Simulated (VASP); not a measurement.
# HgTe (F-43m) in VASP: further runs

HgTe is run at these levels: r2SCAN; tasks: relaxation of the atoms.

All numbers are computed with VASP 6.6.1; they aren't measurements. Logs are shortened: lines on timing, memory, paths and dates and some standing lists are left out, and cuts for length are marked.

## 1. The cell of the first run

Symmetry: F-43m, No. 216, cubic system. The conventional cell has a = 6.572 Å, b = 6.572 Å, c = 6.572 Å, α = 90.00°, β = 90.00°, γ = 90.00°. Hg (site symmetry -43m) has 4 Te at 2.85 Å within 3.7 Å. Within 3.7 Å of Te (site symmetry -43m) lie 4 Hg at 2.85 Å.

## 2. Relaxation of the atoms, r2SCAN

File POSCAR:

```
HgTe
1.0
    0.0000000000      3.2860426000      3.2860426000
    3.2860426000      0.0000000000      3.2860426000
    3.2860426000      3.2860426000      0.0000000000
Hg Te
1 1
Direct
    0.0000000000      0.0000000000      0.0000000000
    0.2500000000      0.2500000000      0.2500000000
```

File INCAR.step1:

```
PREC = Accurate ; ENCUT = 520
ISMEAR = -1 ; SIGMA = 0.1
LREAL = F ; LASPH = T
NELM = 60 ; GGA = PE
ALGO = Normal ; EDIFF = 1E-4
LWAVE = T ; LCHARG = F
```

File INCAR.step2:

```
PREC = Accurate ; ENCUT = 520
EDIFF = 1E-6 ; ISMEAR = -1
SIGMA = 0.1 ; LREAL = F
LASPH = T ; NELM = 60
ALGO = Normal ; ISIF = 2
LWAVE = F ; LCHARG = F
METAGGA = R2SCAN ; LMIXTAU = T
IBRION = 2 ; NSW = 50
EDIFFG = -0.01 ; ISTART = 1
```

File KPOINTS:

```
Automatic mesh
0
Gamma
  9 9 9
```

Potentials or basis: VASP PAW PBE potentials, release 64 (Hg, Te).

On the command line:

```
$ cat potpaw_PBE.64/Hg/POTCAR potpaw_PBE.64/Te/POTCAR > POTCAR
$ cp INCAR.step1 INCAR
$ mpirun -np 1 vasp_std > vasp.out
$ cp INCAR.step2 INCAR
$ mpirun -np 1 vasp_std > vasp.out
```

OUTCAR:

```text
PREC = Accurate
   ENCUT = 520
   EDIFF = 1E-6
   ISMEAR = -1
   LREAL = F
   LASPH = T
   NELM = 60
   ISIF = 2
   METAGGA = R2SCAN
   IBRION = 2
   NSW = 50
   EDIFFG = -0.01
   ISTART = 1

 ion  position               nearest neighbor table
   1  0.000  0.000  0.000-   2 2.85   2 2.85   2 2.85   2 2.85
   2  0.250  0.250  0.250-   1 2.85   1 2.85   1 2.85   1 2.85

  LATTYP: Found a face centered cubic cell.
 ALAT       =     6.5720852000

  Lattice vectors:

 A1 = (   0.0000000000,   3.2860426000,   3.2860426000)
 A2 = (   3.2860426000,   0.0000000000,   3.2860426000)
 A3 = (   3.2860426000,   3.2860426000,   0.0000000000)

Analysis of symmetry for initial positions (statically):
=====================================================================
 Subroutine PRICEL returns:
 Original cell was already a primitive cell.

 Routine SETGRP: Setting up the symmetry group for a
 face centered cubic supercell.

 Subroutine GETGRP returns: Found 24 space group operations
 (whereof 24 operations were pure point group operations)
 out of a pool of 48 trial point group operations.

The static configuration has the point symmetry T_d .

Analysis of symmetry for dynamics (positions and initial velocities):
=====================================================================
 Subroutine PRICEL returns:
 Original cell was already a primitive cell.

 Routine SETGRP: Setting up the symmetry group for a
 face centered cubic supercell.

 Subroutine GETGRP returns: Found 24 space group operations
 (whereof 24 operations were pure point group operations)
 out of a pool of 48 trial point group operations.

The dynamic configuration has the point symmetry T_d .

 Subroutine INISYM returns: Found 24 space group operations
 (whereof 24 operations are pure point group operations),
 and found     1 'primitive' translations

----------------------------------------------------------------------------------------

                                     Primitive cell

  volume of cell :      70.9659

  direct lattice vectors                    reciprocal lattice vectors
     0.000000000  3.286042600  3.286042600    -0.152158709  0.152158709  0.152158709
     3.286042600  0.000000000  3.286042600     0.152158709 -0.152158709  0.152158709
     3.286042600  3.286042600  0.000000000     0.152158709  0.152158709 -0.152158709

  length of vectors
     4.647166011  4.647166011  4.647166011     0.263546615  0.263546615  0.263546615

  position of ions in fractional coordinates (direct lattice)
     0.000000000  0.000000000  0.000000000
     0.250000000  0.250000000  0.250000000

  ion indices of the primitive-cell ions
   primitive index   ion index
                 1           1
                 2           2

----------------------------------------------------------------------------------------

 KPOINTS: Automatic mesh

Automatic generation of k-mesh.
 Grid dimensions read from file:
 generate k-points for:    9    9    9

 Generating k-lattice:

  Cartesian coordinates                     Fractional coordinates (reciprocal lattice)
    -0.016906523  0.016906523  0.016906523     0.111111111  0.000000000  0.000000000
     0.016906523 -0.016906523  0.016906523     0.000000000  0.111111111  0.000000000
     0.016906523  0.016906523 -0.016906523     0.000000000  0.000000000  0.111111111

  Length of vectors
     0.029282957  0.029282957  0.029282957

  Shift w.r.t. Gamma in fractional coordinates (k-lattice)
     0.000000000  0.000000000  0.000000000

 Subroutine IBZKPT returns following result:
 ===========================================

 Found     35 irreducible k-points:

 Following reciprocal coordinates:
            Coordinates               Weight
  0.000000  0.000000  0.000000      1.000000
  0.111111  0.000000  0.000000      8.000000
  0.222222  0.000000  0.000000      8.000000
  0.333333  0.000000  0.000000      8.000000
  0.444444  0.000000  0.000000      8.000000
  0.111111  0.111111  0.000000      6.000000
[... 16 lines left out ...]
 -0.333333  0.333333  0.000000     12.000000
  0.444444  0.444444  0.000000      6.000000
 [... further k-points ...]
   k-points           NKPTS =     35   k-points in BZ     NKDIM =     35   number of bands    NBANDS=     13
   number of dos      NEDOS =    301   number of ions     NIONS =      2
   total plane-waves  NPLWV =  46656
   dimension x,y,z NGX =    36 NGY =   36 NGZ =   36
   dimension x,y,z NGXF=    72 NGYF=   72 NGZF=   72
   ions per type =               1   1
   NGX,Y,Z   is equivalent  to a cutoff of  12.88, 12.88, 12.88 a.u.
   NGXF,Y,Z  is equivalent  to a cutoff of  25.76, 25.76, 25.76 a.u.
 SYSTEM =  unknown system
   PREC   = accura    normal or accurate (medium, high low for compatibility)
   ISTART =      1    job   : 0-new  1-cont  2-samecut
   ICHARG =      0    charge: 1-file 2-atom 10-const
   ISPIN  =      1    spin polarized calculation?
   LNONCOLLINEAR =      F non collinear calculations
   LSORBIT =      F    spin-orbit coupling
   LASPH  =      T    aspherical Exc in radial PAW
   ENCUT  =  520.0 eV  38.22 Ry    6.18 a.u.   8.64  8.64  8.64*2*pi/ulx,y,z
   NELM   =     60;   NELMIN=  2; NELMDL=  0     # of ELM steps
   EDIFF  = 0.1E-05   stopping-criterion for ELM
   LREAL  =      F    real-space projection
   EDIFFG = -.1E-01   stopping-criterion for IOM
   NSW    =     50    number of steps for IOM
   IBRION =      2    ionic relax: 0-MD 1-quasi-New 2-CG
   NFREE  =      1    steps in history (QN), initial steepest desc. (CG)
   ISIF   =      2    stress and relaxation
   ISYM   =      2    0-nonsym 1-usesym 2-fastsym
   POTIM  = 0.5000    time-step for ionic-motion
   TEBEG  =    0.0;   TEEND  =   0.0 temperature during run
   PSTRESS=    0.0 pullay stress
   NELECT =      18.0000    total number of electrons
   NUPDOWN=      -1.0000    fix difference up-down
   EMIN   =  10.00;   EMAX   =-10.00  energy-range for DOS
   EFERMI =   0.00;   METHOD = LEGACY
   ISMEAR =    -1;   SIGMA  =   0.10  broadening in eV -4-tet -1-fermi 0-gaus
   EFERMI_NEDOS =   21; number of points for ismear=-14 and -15
   IALGO  =     38    algorithm
   IMIX   =      4    mixing-type and parameters
     AMIX     =   0.40;   BMIX     =  1.00
     AMIX_MAG =   1.60;   BMIX_MAG =  1.00
  volume/ion in A,a.u.               =      35.48       239.45
  Fermi-wavevector in a.u.,A,eV,Ry     =   1.036293  1.958309 14.611334  1.073903
  Thomas-Fermi vector in A             =   2.170677
   LORBIT       =      0    0 simple, 1 ext, 2 COOP (PROOUT), +10 PAW based schemes
   METAGGA = R2SCAN    functional components
   LHFCALC =     F    Hartree Fock is set to
   AEXX    =    0.0000 exact exchange contribution
   IVDW    =     0    specifies the selected vdW correction
   LEPSILON=     F    determine dielectric tensor
   LRPA    =     F    only Hartree local field effects (RPA)
 conjugate gradient relaxation of ions
 non-spin polarized calculation
  energy-cutoff  :      520.00
  volume of cell :       70.97
 maximum number of plane-waves:      1932
   NGX = 17   NGY = 17   NGZ = 17

 number of electron      18.0000001 magnetization

 Free energy of the ion-electron system (eV)
  ---------------------------------------------------
  ext. energy  EPLUGINS =         0.00000000
  ---------------------------------------------------
  free energy    TOTEN  =       -75.16451763 eV

  energy without entropy =      -75.16305223  energy(sigma->0) =      -75.16378493

 E-fermi :   2.5708     XC(G=0):  -9.0788

 val. band max:        2.3482774600   @ k =   0.0000   0.0000   0.0000
 cond. band min:       3.0642800317   @ k =   0.1111   0.0000   0.0000
 fundamental gap:      0.7160025717
 Fermi energy:         2.5707541113

 k-point     1 :       0.0000    0.0000    0.0000
  band No.  band energies     occupation
      1      -9.6992      2.00000
      2      -5.0073      2.00000
      3      -5.0073      2.00000
      4      -5.0073      2.00000
      5      -4.4960      2.00000
      6      -4.4960      2.00000
      7       1.8057      1.99905
      8       2.3483      1.80490
      9       2.3483      1.80490
     10       2.3483      1.80490
     11       7.0081      0.00000
     12       7.0081      0.00000
     13       7.0081      0.00000

 k-point     2 :       0.1111    0.0000    0.0000
  band No.  band energies     occupation
      1      -9.6409      2.00000
      2      -4.9910      2.00000
      3      -4.9910      2.00000
      4      -4.9814      2.00000
      5      -4.4974      2.00000
      6      -4.4974      2.00000
      7       0.7611      2.00000
      8       2.2190      1.94238
      9       2.2190      1.94238
     10       3.0643      0.01427
     11       6.8799      0.00000
     12       7.1882      0.00000
     13       7.1882      0.00000

 k-point     3 :       0.2222    0.0000    0.0000
  band No.  band energies     occupation
      1      -9.4879      2.00000
      2      -4.9518      2.00000
      3      -4.9518      2.00000
      4      -4.8798      2.00000
      5      -4.4975      2.00000
      6      -4.4975      2.00000
      7      -0.5975      2.00000
      8       1.9238      1.99691
      9       1.9238      1.99691
     10       3.4192      0.00041
     11       7.3269      0.00000
     12       7.5441      0.00000
     13       7.5441      0.00000
[... 305 lines left out ...]
 k-point    23 :      -0.3333    0.3333    0.0000
  band No.  band energies     occupation
      1      -9.0209      2.00000
      2      -4.8246      2.00000
      3      -4.7763      2.00000
      4      -4.5496      2.00000
      5      -4.4871      2.00000
      6      -4.0688      2.00000
      7      -2.8531      2.00000
      8      -0.4491      2.00000
      9       0.8254      2.00000
     10       4.8638      0.00000
     11       7.1725      0.00000
     12       9.3208      0.00000
     13       9.5524      0.00000

 k-point    24 :       0.4444    0.4444    0.0000
  band No.  band energies     occupation
      1      -8.9958      2.00000
      2      -4.7981      2.00000
      3      -4.6984      2.00000
      4      -4.6984      2.00000
      5      -4.4396      2.00000
      6      -4.1572      2.00000
      7      -2.7845      2.00000
      8       0.2578      2.00000
      9       0.2578      2.00000
     10       4.4493      0.00000
     11       5.2586      0.00000
     12      10.6637      0.00000
     13      11.2963      0.00000

 [... further k-points ...]

------------------------ aborting loop because EDIFF is reached ----------------------------------------

  FORCE on cell =-STRESS in cart. coord.  units (eV):
  Direction    XX          YY          ZZ          XY          YZ          ZX
  --------------------------------------------------------------------------------------
  -------------------------------------------------------------------------------------
  Total        0.0347707      0.0347707      0.0347707     -0.0000000      0.0000000      0.0000000
  in kB        0.7850078      0.7850078      0.7850078     -0.0000000      0.0000000      0.0000000
  external PRESSURE =       0.7850078 kB  Pullay stress =       0.0000000 kB

 VOLUME and BASIS-vectors are now :
 -----------------------------------------------------------------------------
  energy-cutoff  :      520.00
  volume of cell :       70.97
      direct lattice vectors                 reciprocal lattice vectors
     0.000000000  3.286042600  3.286042600    -0.152158709  0.152158709  0.152158709
     3.286042600  0.000000000  3.286042600     0.152158709 -0.152158709  0.152158709
     3.286042600  3.286042600  0.000000000     0.152158709  0.152158709 -0.152158709

 POSITION                                       TOTAL-FORCE (eV/Angst)
 -----------------------------------------------------------------------------------
      0.00000      0.00000      0.00000        -0.000000      0.000000      0.000000
      1.64302      1.64302      1.64302         0.000000     -0.000000     -0.000000
 -----------------------------------------------------------------------------------
    total drift:                                0.000000      0.000000      0.000000

  FREE ENERGIE OF THE ION-ELECTRON SYSTEM (eV)
  ---------------------------------------------------
  free  energy   TOTEN  =       -75.1645176300 eV

  energy  without entropy=      -75.1630522258  energy(sigma->0) =      -75.16378493

 reached required accuracy - stopping structural energy minimisation
```

Wall time 1.7 min (1 thread of Oxide Virtual Turin-like, shared host); peak memory 0.2 GiB.

What came out:

| Quantity | Value |
| --- | --- |
| Free energy | -75.1645 eV |
| Pressure after relaxing | 0.1 GPa |
| Band gap on the k mesh | zero (filled and empty bands touch) |

Final structure:
```xyz
2
Lattice="0.0000 3.2860 3.2860 3.2860 0.0000 3.2860 3.2860 3.2860 0.0000" Properties=species:S:1:pos:R:3 pbc="T T T"
Hg    0.0000    0.0000    0.0000
Te    1.6430    1.6430    1.6430
```

Levels at points of the mesh, in eV from the Fermi level:
| k point | band 7 | band 8 | band 9 | band 10 | band 11 | band 12 |
| --- | --- | --- | --- | --- | --- | --- |
| (0.00, 0.00, 0.00) | -0.77 | -0.22 | -0.22 | -0.22 | 4.44 | 4.44 |

Caveat: the relaxation stopped at its first step, so nothing moved; semilocal functionals underestimate gaps, and a narrow one can read as zero; the PAW data sets were made with another functional, which shifts forces and pressure a little; spin-orbit coupling is left out, which moves the levels of the heavy elements.

## 3. Relaxation of the atoms, r2SCAN

This run uses another cell than the first one, of 36.19 Å³/atom.

File POSCAR:

```
HgTe
1.0
    0.0000000000      3.3078051000      3.3078051000
    3.3078051000      0.0000000000      3.3078051000
    3.3078051000      3.3078051000      0.0000000000
Hg Te
1 1
Direct
    0.0000000000      0.0000000000      0.0000000000
    0.2500000000      0.2500000000      0.2500000000
```

File INCAR.step1:

```
SYSTEM = HgTe
PREC = Accurate
ENCUT = 520
ISMEAR = -1
SIGMA = 0.1
LREAL = .False.
LASPH = .True.
NELM = 100
GGA = PE
ALGO = Normal
EDIFF = 1E-4
LWAVE = .True.
LCHARG = .False.
```

File INCAR.step2:

```
SYSTEM = HgTe
PREC = Accurate
ENCUT = 520
EDIFF = 1E-7
ISMEAR = -1
SIGMA = 0.1
LREAL = .False.
LASPH = .True.
NELM = 100
ALGO = Normal
ISIF = 2
LWAVE = .False.
LCHARG = .False.
METAGGA = R2SCAN
LMIXTAU = .True.
IBRION = 2
NSW = 50
EDIFFG = -0.01
ISTART = 1
```

File KPOINTS:

```
Automatic mesh
0
Gamma
  9 9 9
  0 0 0
```

Potentials or basis: VASP PAW PBE potentials, release 64 (Hg, Te).

On the command line:

```
$ cat potpaw_PBE.64/Hg/POTCAR potpaw_PBE.64/Te/POTCAR > POTCAR
$ cp INCAR.step1 INCAR
$ mpirun -np 1 vasp_std > vasp.out
$ cp INCAR.step2 INCAR
$ mpirun -np 1 vasp_std > vasp.out
```

Wall time 2.7 min (1 thread of Oxide Virtual Turin-like, shared host); peak memory 0.2 GiB.

Results (log left out):

| Property | Result |
| --- | --- |
| Free energy | -75.1621 eV |
| Pressure after relaxing | -0.7 GPa |
| Band gap on the k mesh | zero (filled and empty bands touch) |

Final structure:
```xyz
2
Lattice="0.0000 3.3078 3.3078 3.3078 0.0000 3.3078 3.3078 3.3078 0.0000" Properties=species:S:1:pos:R:3 pbc="T T T"
Hg    0.0000    0.0000    0.0000
Te    1.6539    1.6539    1.6539
```

Levels at points of the mesh, in eV from the Fermi level:
| k point | band 5 | band 6 | band 7 | band 8 | band 9 | band 10 | band 11 | band 12 | band 13 |
| --- | --- | --- | --- | --- | --- | --- | --- | --- | --- |
| (0.00, 0.00, 0.00) | -6.99 | -6.99 | -0.82 | -0.23 | -0.23 | -0.23 | 4.47 | 4.47 | 4.47 |

Caveat: the relaxation stopped at its first step, so nothing moved; semilocal functionals underestimate gaps, and a narrow one can read as zero; the PAW data sets were made with another functional, which shifts forces and pressure a little; spin-orbit coupling is left out, which moves the levels of the heavy elements.

The gap in the log of VASP goes by the Fermi energy; the results here count the filled bands.